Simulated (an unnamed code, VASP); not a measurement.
**Ba in VASP and in the unnamed code**

INCAR

```
SYSTEM = Ba
  PREC = Accurate
  ENCUT = 520
  EDIFF = 1E-6
  ISMEAR = -1
  SIGMA = 0.1
  LREAL = .FALSE.
  LASPH = .TRUE.
  NELM = 60
  ALGO = Normal
  ISIF = 2
  LWAVE = .FALSE.
  LCHARG = .FALSE.
  GGA = RP
  NBANDS = 28
```

The input KPOINTS:

```
regular mesh
0
G
  9 9 3
  0 0 0
```

The input POSCAR:

```
Ba
1.0
    4.7293531899      0.0000000000      0.0000000000
   -2.3646765950      4.0957400059      0.0000000000
    0.0000000000      0.0000000000     15.4550385506
Ba
4
Direct
    0.0000000000      1.0000000000      1.0000000000
    0.0000000000      1.0000000000      0.5000000000
    0.3333333333      0.6666666667      0.2500000000
    0.6666666667      0.3333333333      0.7500000000
```

Input for the unnamed code:

```yaml
crystal:
  lattice:
    - [4.7293531899, 0.0, 0.0]
    - [-2.364676595, 4.0957400059, 0.0]
    - [0.0, 0.0, 15.4550385506]
  atoms:
    - { symbol: Ba, position: [0.0, 1.0, 1.0] }
    - { symbol: Ba, position: [0.0, 1.0, 0.5] }
    - { symbol: Ba, position: [0.3333333333, 0.6666666667, 0.25] }
    - { symbol: Ba, position: [0.6666666667, 0.3333333333, 0.75] }
hamiltonian:
  xc: rpbe
  pseudopotentials:
    kind: paw
    paw:
      Ba: "pseudopotentials/Ba.paw"
basis:
  ecutwfc: 420
  fft_grid_basis: typed
kpoints:
  mp_grid: { grid: [9, 9, 3], shift: [0, 0, 0] }
magnetization:
  spin_polarized: false
scf:
  occupations: { method: fermi_dirac, width: 0.1 }
  lower_state_search: "off"
output:
  stress: true
  write_density: true
  write_potential: true
  elf: true
  volumetric_format: npy
```

Alike in both runs: task single point; functional RPBE; k mesh 9 × 9 × 3; occupations fermi-dirac, width 0.1 eV; no spin polarisation.

|  | VASP | unnamed code |
| --- | --- | --- |
| version | VASP 6.6.1 | unnamed code |
| potentials or method | VASP PAW PBE potentials, release 64 (Ba_sv) | plane waves (420 eV) with PAW, scalar-relativistic |
| plane-wave cutoff (eV) | 520 | 420 |
| valence electrons in the cell | 40 | 40 |

|  | VASP | unnamed code | unnamed code less VASP |
| --- | --- | --- | --- |
| pressure (GPa) | -0.5 | -0.5 | -0.02 |

VASP's potentials were made for PBE, not for RPBE.

Neither program's run includes spin-orbit coupling.

Cost of the runs:

- unnamed code: 7.2 s of wall time on 2 threads of an Arm Neoverse V2.

Each time is that of a single run on a shared host, so it is rough. A run may also have computed things that aren't shown. The unnamed code was a development build. These times show the scale of the cost.
